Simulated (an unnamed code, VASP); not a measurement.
# RbCl: VASP beside the unnamed code

The input INCAR:

```
ALGO = Normal
EDIFF = 1E-8
ENCUT = 400
GGA = PE
GGA_COMPAT = F
ISIF = 2
ISMEAR = -1
LASPH = T
LCHARG = F
LEFG = T
LREAL = F
LWAVE = F
NBANDS = 15
NELM = 120
PREC = Accurate
SIGMA = 0.03
```

The input KPOINTS:

```
k-points
0
Gamma
  6 6 6
```

File POSCAR:

```
RbCl
1.0
    0.0000000000      3.2297513325      3.2297513325
    3.2297513325      0.0000000000      3.2297513325
    3.2297513325      3.2297513325      0.0000000000
Rb Cl
1 1
Direct
    0.0000000000      0.0000000000      0.0000000000
    0.5000000000      0.5000000000      0.5000000000
```

Input for the unnamed code:

```yaml
crystal:
  lattice:
    - [0.0, 3.2297513325, 3.2297513325]
    - [3.2297513325, 0.0, 3.2297513325]
    - [3.2297513325, 3.2297513325, 0.0]
  atoms:
    - { symbol: Rb, position: [0.0, 0.0, 0.0] }
    - { symbol: Cl, position: [0.5, 0.5, 0.5] }
kpoints:
  mp_grid: { grid: [6, 6, 6] }
scf:
  occupations: { method: fermi_dirac, width: 0.03 }
hamiltonian:
  xc: pbe
  pseudopotentials: { kind: paw }
output:
  forces: true
  stress: true
  eigenvalues: true
  efg: { contact_densities: true }
```

Change from the starting cell: volume scaled by 0.96, PAW files.

Alike in both runs: task electric field gradients; functional PBE; k mesh 6 × 6 × 6; occupations fermi-dirac, width 0.03 eV; no spin polarisation.

|  | VASP | unnamed code |
| --- | --- | --- |
| version | VASP 6.6.1 | unnamed code |
| potentials or method | VASP PAW PBE potentials, release 64 (Rb_sv, Cl) | PAW with the unnamed code's default frozen-core files, scalar-relativistic |
| plane-wave cutoff (eV) | 400 | 420 |
| valence electrons in the cell | 16 | 16 |

The unnamed code gave:

```
gap on the k mesh at the Fermi level (eV) : 5.19
pressure (GPa)                            : 2.0
```

Q: What did VASP give for the same quantities?

A: gap on the k mesh at the Fermi level (eV): 5.18; pressure (GPa): 2.0.

With one functional, cell and mesh, what is left measures potentials, basis and numerics.
